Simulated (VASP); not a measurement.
Here is a VASP 6.6.1 calculation.

Contents of INCAR:

```
PREC = Accurate
ENCUT = 500
EDIFF = 1E-6
ISMEAR = 0
SIGMA = 0.1
LREAL = F
LASPH = T
NELM = 200
ALGO = Normal
ISIF = 2
LWAVE = F
LCHARG = F
GGA = PE
NBANDS = 26
GGA_COMPAT = F
LMAXMIX = 6
```

File KPOINTS:

```
regular mesh
0
Gamma
  16 16 6
```

Contents of POSCAR:

```
PrMo2
1.0
    3.0194387975      0.0000000000      0.0000000000
    0.0000000000      3.0194387975      0.0000000000
    0.0000000000      0.0000000000      7.3295037852
Pr Mo
1 2
Direct
    0.0000000000      0.0000000000      0.0000000000
    0.5000000000      0.5000000000      0.6485624176
    0.5000000000      0.5000000000      0.3514375824
```

Potentials or basis: VASP PAW PBE potentials, release 64 (Pr_3, Mo_sv), 4f in core.

Run with:

```sh
$ cat potpaw_PBE.64/Pr_3/POTCAR potpaw_PBE.64/Mo_sv/POTCAR > POTCAR
$ mpirun -np 1 vasp_std > vasp.out
```

Q: Estimate the pressure.

A: 0.5 GPa.

Q: Predict the band gap on the k mesh.

A: Zero (an odd number of electrons rules out a gap without spin polarisation).

Q: Predict the largest force.

A: 0.293 eV/Å.

Forces on the atoms (eV/Å):
```
Pr   0.000  0.000  0.000
Mo   0.000  0.000  0.293
Mo   0.000  0.000 -0.293
```

Caveat: spin-orbit coupling is left out, which moves the levels of the heavy elements; the 4f electrons are frozen in the core, so they carry no moment and show no levels. Spin polarisation is off, so any magnetic state and its effect on volume and gap are missing.

Cost: the PBE single point behind this (3 atoms in its input) took 6.3 min of wall time on one MPI rank of AMD EPYC 7R43 (Zen 3). The host was shared with other jobs, which can slow a run.
